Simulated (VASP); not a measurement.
Crystal: Fe.

```
Fe
1.0
    -1.44600    1.44600    1.44600
     1.44600   -1.44600    1.44600
     1.44600    1.44600   -1.44600
Fe
1
Direct
  0.00000 0.00000 0.00000
```

Base run:

| Item | Value |
| --- | --- |
| Program | VASP 6.6.1 |
| Functional | PBEsol |
| Potentials or basis | VASP PAW PBE potentials, release 64 (Fe) |
| Cutoff | 600 eV |
| k mesh | 13 × 13 × 13 |
| Occupations | gaussian, width 0.1 eV |
| Spin | collinear spin, ferromagnetic start |
| Starting moments | [1.04] μB |
| Fixed moment | 1.04 μB |

Its results: pressure -31.9 GPa; site moments Fe +1.06 μB.

Task: The run is repeated on the same cell with these changes: fixed moment from 1.04 μB to 0.52 μB; moments at the start from [1.04] to [0.52]. What comes out?

Result: Pressure -34.5 GPa; site moments Fe +0.53 μB.

Caveats: the cell stands under tension; the PAW data sets were made with another functional, which shifts forces and pressure a little; the total moment is fixed, so each spin has its own Fermi level and the state may be an excited one.

Timing: two timed runs behind this (PBEsol single point) took 33 s of wall time each, on one MPI rank of Intel Xeon 8481C. Launch command: `mpirun -np 1 vasp_std > vasp.out`. The hosts were shared, so the times are rough.
